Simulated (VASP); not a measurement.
# BP in VASP: further runs

BP is run at these levels: PBE, r2SCAN; tasks: single point.

Everything below comes from runs of VASP 6.6.1. Logs are shortened: lines on timing, memory, paths and dates and some standing lists are left out, and cuts for length are marked.

### 1 The cell of the first run

The structure is trigonal, space group R3m (No. 160). The conventional cell has a = 3.368 Å, b = 3.368 Å, c = 7.796 Å, α = 90.00°, β = 90.00°, γ = 120.00°. B (site symmetry 3m) has 4 P at 1.97 to 2.04 Å within 2.6 Å. Within 2.6 Å of P (site symmetry 3m) lie 4 B at 1.97 to 2.04 Å.

### 2 Single point, PBE (epitaxial 111 strain +5.0%)

Contents of INCAR:

```
SYSTEM = BP
PREC = Accurate ; ENCUT = 520
EDIFF = 1E-6 ; ISMEAR = -1
SIGMA = 0.02 ; LREAL = .False.
LASPH = .True. ; NELM = 100
ALGO = Normal ; ISIF = 2
LWAVE = .False. ; LCHARG = .False.
GGA = PE ; NBANDS = 11
```

Contents of KPOINTS:

```
regular mesh
0
Gamma
  10 10 10
  0 0 0
```

Contents of POSCAR:

```
BP
1.0
   -0.0874149946      2.2943164735      2.2943164735
    2.2943164735     -0.0874149946      2.2943164735
    2.2943164735      2.2943164735     -0.0874149946
B P
1 1
Direct
   -0.0011357200     -0.0011357200     -0.0011357200
    0.2511357200      0.2511357200      0.2511357200
```

Potentials or basis: VASP PAW PBE potentials, release 64 (B, P).

Run with:

```console
> cat potpaw_PBE.64/B/POTCAR potpaw_PBE.64/P/POTCAR > POTCAR
> mpirun -np 1 vasp_std > vasp.out
```

OUTCAR:

```text
SYSTEM = BP
   PREC = Accurate
   ENCUT = 520
   EDIFF = 1E-6
   ISMEAR = -1
   LREAL = .False.
   LASPH = .True.
   NELM = 100
   ISIF = 2
   GGA = PE

 ion  position               nearest neighbor table
   1  0.999  0.999  0.999-   2 1.97   2 2.04   2 2.04   2 2.04
   2  0.251  0.251  0.251-   1 1.97   1 2.04   1 2.04   1 2.04

  LATTYP: Found a trigonal (rhomboedric) cell.
 ALAT       =     3.2458307939
 COS(alpha) =     0.4615643126

  Lattice vectors:

 A1 = (  -0.0874149946,   2.2943164735,   2.2943164735)
 A2 = (   2.2943164735,  -0.0874149946,   2.2943164735)
 A3 = (   2.2943164735,   2.2943164735,  -0.0874149946)

Analysis of symmetry for initial positions (statically):
=====================================================================
 Subroutine PRICEL returns:
 Original cell was already a primitive cell.

 Routine SETGRP: Setting up the symmetry group for a
 trigonal (rhombohedral) supercell.

 Subroutine GETGRP returns: Found  6 space group operations
 (whereof  6 operations were pure point group operations)
 out of a pool of 12 trial point group operations.

The static configuration has the point symmetry C_3v.

Analysis of symmetry for dynamics (positions and initial velocities):
=====================================================================
 Subroutine PRICEL returns:
 Original cell was already a primitive cell.

 Routine SETGRP: Setting up the symmetry group for a
 trigonal (rhombohedral) supercell.

 Subroutine GETGRP returns: Found  6 space group operations
 (whereof  6 operations were pure point group operations)
 out of a pool of 12 trial point group operations.

The dynamic configuration has the point symmetry C_3v.

 Subroutine INISYM returns: Found  6 space group operations
 (whereof  6 operations are pure point group operations),
 and found     1 'primitive' translations

----------------------------------------------------------------------------------------

                                     Primitive cell

  volume of cell :      25.5338

  direct lattice vectors                    reciprocal lattice vectors
    -0.087414995  2.294316473  2.294316473    -0.205854378  0.214008236  0.214008236
     2.294316473 -0.087414995  2.294316473     0.214008236 -0.205854378  0.214008236
     2.294316473  2.294316473 -0.087414995     0.214008236  0.214008236 -0.205854378

  length of vectors
     3.245830794  3.245830794  3.245830794     0.366026058  0.366026058  0.366026058

  position of ions in fractional coordinates (direct lattice)
     0.998864280  0.998864280  0.998864280
     0.251135720  0.251135720  0.251135720

  ion indices of the primitive-cell ions
   primitive index   ion index
                 1           1
                 2           2

----------------------------------------------------------------------------------------

 KPOINTS: regular mesh

Automatic generation of k-mesh.
 Grid dimensions read from file:
 generate k-points for:   10   10   10

 Generating k-lattice:

  Cartesian coordinates                     Fractional coordinates (reciprocal lattice)
    -0.020585438  0.021400824  0.021400824     0.100000000  0.000000000 -0.000000000
     0.021400824 -0.020585438  0.021400824     0.000000000  0.100000000 -0.000000000
     0.021400824  0.021400824 -0.020585438     0.000000000  0.000000000  0.100000000

  Length of vectors
     0.036602606  0.036602606  0.036602606

  Shift w.r.t. Gamma in fractional coordinates (k-lattice)
     0.000000000  0.000000000  0.000000000

 Subroutine IBZKPT returns following result:
 ===========================================

 Found    116 irreducible k-points:

 Following reciprocal coordinates:
            Coordinates               Weight
  0.000000  0.000000  0.000000      1.000000
  0.100000 -0.000000 -0.000000      6.000000
  0.200000 -0.000000 -0.000000      6.000000
  0.300000  0.000000  0.000000      6.000000
  0.400000 -0.000000 -0.000000      6.000000
  0.500000  0.000000  0.000000      3.000000
[... 16 lines left out ...]
  0.300000  0.300000  0.000000      6.000000
  0.400000  0.300000  0.000000     12.000000
 [... further k-points ...]
   k-points           NKPTS =    116   k-points in BZ     NKDIM =    116   number of bands    NBANDS=     11
   number of dos      NEDOS =    301   number of ions     NIONS =      2
   total plane-waves  NPLWV =  13824
   dimension x,y,z NGX =    24 NGY =   24 NGZ =   24
   dimension x,y,z NGXF=    48 NGYF=   48 NGZF=   48
   ions per type =               1   1
   NGX,Y,Z   is equivalent  to a cutoff of  12.29, 12.29, 12.29 a.u.
   NGXF,Y,Z  is equivalent  to a cutoff of  24.58, 24.58, 24.58 a.u.
 SYSTEM =  BP
   PREC   = accura    normal or accurate (medium, high low for compatibility)
   ISTART =      0    job   : 0-new  1-cont  2-samecut
   ICHARG =      2    charge: 1-file 2-atom 10-const
   ISPIN  =      1    spin polarized calculation?
   LNONCOLLINEAR =      F non collinear calculations
   LSORBIT =      F    spin-orbit coupling
   LASPH  =      T    aspherical Exc in radial PAW
   ENCUT  =  520.0 eV  38.22 Ry    6.18 a.u.   6.04  6.04  6.04*2*pi/ulx,y,z
   NELM   =    100;   NELMIN=  2; NELMDL= -5     # of ELM steps
   EDIFF  = 0.1E-05   stopping-criterion for ELM
   LREAL  =      F    real-space projection
   EDIFFG = 0.1E-04   stopping-criterion for IOM
   NSW    =      0    number of steps for IOM
   IBRION =     -1    ionic relax: 0-MD 1-quasi-New 2-CG
   NFREE  =      0    steps in history (QN), initial steepest desc. (CG)
   ISIF   =      2    stress and relaxation
   ISYM   =      2    0-nonsym 1-usesym 2-fastsym
   POTIM  = 0.5000    time-step for ionic-motion
   TEBEG  =    0.0;   TEEND  =   0.0 temperature during run
   PSTRESS=    0.0 pullay stress
   NELECT =       8.0000    total number of electrons
   NUPDOWN=      -1.0000    fix difference up-down
   EMIN   =  10.00;   EMAX   =-10.00  energy-range for DOS
   EFERMI =   0.00;   METHOD = LEGACY
   ISMEAR =    -1;   SIGMA  =   0.02  broadening in eV -4-tet -1-fermi 0-gaus
   EFERMI_NEDOS =   21; number of points for ismear=-14 and -15
   IALGO  =     38    algorithm
   IMIX   =      4    mixing-type and parameters
     AMIX     =   0.40;   BMIX     =  1.00
     AMIX_MAG =   1.60;   BMIX_MAG =  1.00
  volume/ion in A,a.u.               =      12.77        86.16
  Fermi-wavevector in a.u.,A,eV,Ry     =   1.111901  2.101189 16.821220  1.236325
  Thomas-Fermi vector in A             =   2.248470
   LORBIT       =      0    0 simple, 1 ext, 2 COOP (PROOUT), +10 PAW based schemes
   GGA     = PE    functional components
   LHFCALC =     F    Hartree Fock is set to
   AEXX    =    0.0000 exact exchange contribution
   IVDW    =     0    specifies the selected vdW correction
   LEPSILON=     F    determine dielectric tensor
   LRPA    =     F    only Hartree local field effects (RPA)
 non-spin polarized calculation
  energy-cutoff  :      520.00
  volume of cell :       25.53
 maximum number of plane-waves:       712
   NGX = 13   NGY = 13   NGZ = 13

 number of electron       8.0000001 magnetization

 Free energy of the ion-electron system (eV)
  ---------------------------------------------------
  ext. energy  EPLUGINS =         0.00000000
  ---------------------------------------------------
  free energy    TOTEN  =       -12.79990742 eV

  energy without entropy =      -12.79990742  energy(sigma->0) =      -12.79990742

 E-fermi :   6.9911     XC(G=0): -10.5291

 val. band max:        6.5741549326   @ k =   0.0000   0.0000   0.0000
 cond. band min:       7.6545825206   @ k =   0.5000   0.5000  -0.0000
 fundamental gap:      1.0804275880
 Fermi energy:         6.9910597913

 k-point     1 :       0.0000    0.0000    0.0000
  band No.  band energies     occupation
      1      -8.2824      2.00000
      2       6.3273      2.00000
      3       6.3273      2.00000
      4       6.5742      2.00000
      5       9.4032      0.00000
      6       9.4032      0.00000
      7      10.0470      0.00000
      8      12.7741      0.00000
      9      17.4273      0.00000
     10      18.3282      0.00000
     11      18.3282      0.00000

 k-point     2 :       0.1000   -0.0000   -0.0000
  band No.  band energies     occupation
      1      -8.1204      2.00000
      2       5.0465      2.00000
      3       6.0845      2.00000
      4       6.2882      2.00000
      5       9.7627      0.00000
      6       9.8660      0.00000
      7      10.5305      0.00000
      8      13.2486      0.00000
      9      17.6359      0.00000
     10      17.6812      0.00000
     11      18.0923      0.00000

 k-point     3 :       0.2000   -0.0000   -0.0000
  band No.  band energies     occupation
      1      -7.6425      2.00000
      2       2.8223      2.00000
      3       5.6200      2.00000
      4       5.7826      2.00000
      5      10.1222      0.00000
      6      10.4451      0.00000
      7      11.1835      0.00000
      8      14.5143      0.00000
      9      16.9386      0.00000
     10      17.4465      0.00000
     11      18.8443      0.00000

 k-point     4 :       0.3000    0.0000    0.0000
  band No.  band energies     occupation
      1      -6.8832      2.00000
      2       0.6455      2.00000
      3       5.2134      2.00000
      4       5.3250      2.00000
      5      10.0440      0.00000
      6      10.8666      0.00000
      7      11.5272      0.00000
      8      15.6793      0.00000
      9      17.2248      0.00000
     10      18.0022      0.00000
     11      19.1889      0.00000

 k-point     5 :       0.4000   -0.0000   -0.0000
  band No.  band energies     occupation
      1      -5.9677      2.00000
      2      -1.1615      2.00000
      3       4.9569      2.00000
      4       5.0276      2.00000
      5       9.9184      0.00000
      6      10.9139      0.00000
      7      11.5514      0.00000
      8      16.2459      0.00000
      9      18.5461      0.00000
     10      19.0021      0.00000
     11      20.3899      0.00000
[... 211 lines left out ...]
 k-point    21 :      -0.3000    0.2000   -0.0000
  band No.  band energies     occupation
      1      -5.7837      2.00000
      2      -0.1743      2.00000
      3       2.0658      2.00000
      4       4.7914      2.00000
      5      10.3969      0.00000
      6      12.2713      0.00000
      7      13.1821      0.00000
      8      15.3909      0.00000
      9      17.0057      0.00000
     10      17.9989      0.00000
     11      22.0682      0.00000

 k-point    22 :      -0.2000    0.2000    0.0000
  band No.  band energies     occupation
      1      -6.6460      2.00000
      2       1.3939      2.00000
      3       2.4932      2.00000
      4       5.3671      2.00000
      5      10.7240      0.00000
      6      11.6978      0.00000
      7      12.5770      0.00000
      8      14.5858      0.00000
      9      16.2022      0.00000
     10      19.0474      0.00000
     11      20.6364      0.00000

 k-point    23 :       0.3000    0.3000    0.0000
  band No.  band energies     occupation
      1      -6.3258      2.00000
      2       1.6697      2.00000
      3       3.2027      2.00000
      4       3.7082      2.00000
      5       7.9892      0.00000
      6      10.3942      0.00000
      7      14.6404      0.00000
      8      14.7225      0.00000
      9      18.4064      0.00000
     10      20.4273      0.00000
     11      21.9187      0.00000

 k-point    24 :       0.4000    0.3000    0.0000
  band No.  band energies     occupation
      1      -5.5808      2.00000
      2       0.3938      2.00000
      3       2.5474      2.00000
      4       3.4445      2.00000
      5       8.3548      0.00000
      6       9.9481      0.00000
      7      15.0475      0.00000
      8      15.5108      0.00000
      9      19.3655      0.00000
     10      21.2742      0.00000
     11      22.2600      0.00000

 [... further k-points ...]
[... 5 lines left out ...]
  --------------------------------------------------------------------------------------
  -------------------------------------------------------------------------------------
  Total       -1.7682626     -1.7682626     -1.7682626      0.9523279      0.9523279      0.9523279
  in kB     -110.9536812   -110.9536812   -110.9536812     59.7559908     59.7559908     59.7559908
  external PRESSURE =    -110.9536812 kB  Pullay stress =       0.0000000 kB

 VOLUME and BASIS-vectors are now :
 -----------------------------------------------------------------------------
  energy-cutoff  :      520.00
  volume of cell :       25.53
      direct lattice vectors                 reciprocal lattice vectors
    -0.087414995  2.294316473  2.294316473    -0.205854378  0.214008236  0.214008236
     2.294316473 -0.087414995  2.294316473     0.214008236 -0.205854378  0.214008236
     2.294316473  2.294316473 -0.087414995     0.214008236  0.214008236 -0.205854378

 POSITION                                       TOTAL-FORCE (eV/Angst)
 -----------------------------------------------------------------------------------
      4.49611      4.49611      4.49611        -0.022697     -0.022697     -0.022697
      1.13042      1.13042      1.13042         0.022697      0.022697      0.022697
 -----------------------------------------------------------------------------------
    total drift:                               -0.000025     -0.000025     -0.000025

  FREE ENERGIE OF THE ION-ELECTRON SYSTEM (eV)
  ---------------------------------------------------
  free  energy   TOTEN  =       -12.7999074209 eV

  energy  without entropy=      -12.7999074209  energy(sigma->0) =      -12.79990742
```

Run time: 7.4 s. Hardware: 1 thread of Intel Xeon 6975P-C (Granite Rapids), shared host; peak memory 0.15 GiB.

What came out:

```
Free energy            : -12.7999 eV
Pressure               : -11.1 GPa
Largest force          : 0.039 eV/Å
Band gap on the k mesh : 1.08 eV (least direct gap 2.83 eV)
```

Forces in eV/Å, atoms in the order of the input:
```
B   -0.023 -0.023 -0.023
P    0.023  0.023  0.023
```

Levels at points of the mesh, in eV from the valence-band top:
| k point | band 2 | band 3 | band 4 | band 5 | band 6 | band 7 |
| --- | --- | --- | --- | --- | --- | --- |
| (0.00, 0.00, 0.00) | -0.25 | -0.25 | 0.00 | 2.83 | 2.83 | 3.47 |
| (0.50, 0.00, 0.00) | -8.58 | -1.70 | -1.65 | 3.29 | 4.31 | 4.94 |
| (0.50, 0.50, 0.00) | -8.29 | -4.22 | -3.66 | 1.08 | 1.86 | 10.85 |
| (0.50, 0.50, 0.50) | -8.56 | -2.15 | -2.15 | 2.39 | 4.22 | 4.22 |

Caveat: the cell differs from its parent crystal (epitaxial 111 strain +5.0%); the cell stands under tension.

### 3 Single point, r2SCAN (epitaxial xy strain -4.0%)

Contents of POSCAR:

```
BP
1.0
    0.0000000000      2.1775830566      2.3052611132
    2.1775830566      0.0000000000      2.3052611132
    2.1775830566      2.1775830566      0.0000000000
B P
1 1
Direct
    0.0000000000      0.0000000000      0.0000000000
    0.2500000000      0.2500000000      0.2500000000
```

Contents of INCAR.step1:

```
SYSTEM = BP
ALGO     = Normal         ! electronic algorithm
EDIFF    = 1E-4           ! SCF threshold, eV
ENCUT    = 520            ! plane-wave cutoff, eV
GGA      = PE             ! functional
ISMEAR   = 0              ! smearing method
LASPH    = .True.         ! aspherical terms in the spheres
LCHARG   = .False.        ! write CHGCAR
LREAL    = .False.        ! projectors in reciprocal space
LWAVE    = .True.         ! write WAVECAR
NBANDS   = 11             ! bands
NELM     = 60             ! most SCF steps
PREC     = Accurate       ! precision mode
SIGMA    = 0.01           ! smearing width, eV
```

Contents of INCAR.step2:

```
SYSTEM = BP
ALGO     = Normal         ! electronic algorithm
EDIFF    = 1E-6           ! SCF threshold, eV
ENCUT    = 520            ! plane-wave cutoff, eV
ISIF     = 2              ! what is computed and relaxed
ISMEAR   = 0              ! smearing method
ISTART   = 1            
LASPH    = .True.         ! aspherical terms in the spheres
LCHARG   = .False.        ! write CHGCAR
LMIXTAU  = .True.       
LREAL    = .False.        ! projectors in reciprocal space
LWAVE    = .False.        ! write WAVECAR
METAGGA  = R2SCAN         ! meta-GGA
NBANDS   = 11             ! bands
NELM     = 60             ! most SCF steps
PREC     = Accurate       ! precision mode
SIGMA    = 0.01           ! smearing width, eV
```

Contents of KPOINTS:

```
k-points
0
Gamma
  10 10 10
  0 0 0
```

Potentials or basis: VASP PAW PBE potentials, release 64 (B, P).

Run with:

```console
> cat potpaw_PBE.64/B/POTCAR potpaw_PBE.64/P/POTCAR > POTCAR
> cp INCAR.step1 INCAR
> mpirun -np 1 vasp_std > vasp.out
> cp INCAR.step2 INCAR
> mpirun -np 1 vasp_std > vasp.out
```

It took 22 s on 1 thread of Intel Xeon 6975P-C (Granite Rapids), shared host; peak memory 0.15 GiB.

The run converged. Its results:

- Free energy: -17.2130 eV
- Pressure: 11.9 GPa
- Band gap on the k mesh: 0.89 eV (least direct gap 3.44 eV)

Stress tensor (GPa, compression positive):
```
18.14  0.00  0.00
 0.00 18.14  0.00
 0.00  0.00 -0.66
```

Levels at points of the mesh, in eV from the valence-band top:
| k point | band 1 | band 2 | band 3 | band 4 | band 5 | band 6 | band 7 | band 8 | band 9 |
| --- | --- | --- | --- | --- | --- | --- | --- | --- | --- |
| (0.00, 0.00, 0.00) | -17.11 | -0.66 | 0.00 | 0.00 | 3.44 | 3.44 | 3.77 | 8.79 | 11.73 |
| (0.50, 0.00, 0.00) | -13.34 | -10.22 | -2.60 | -1.74 | 3.70 | 5.18 | 5.18 | 11.00 | 15.33 |
| (0.50, 0.50, 0.00) | -12.00 | -10.08 | -4.36 | -4.36 | 1.64 | 2.24 | 13.53 | 13.53 | 16.54 |
| (0.50, 0.00, 0.50) | -11.36 | -9.52 | -5.09 | -4.95 | 0.98 | 1.34 | 12.62 | 14.08 | 16.47 |

Caveat: the cell differs from its parent crystal (epitaxial xy strain -4.0%); the cell stands under pressure; the PAW data sets were made with another functional, which shifts forces and pressure a little.

(Continued in part 2 of 2.)
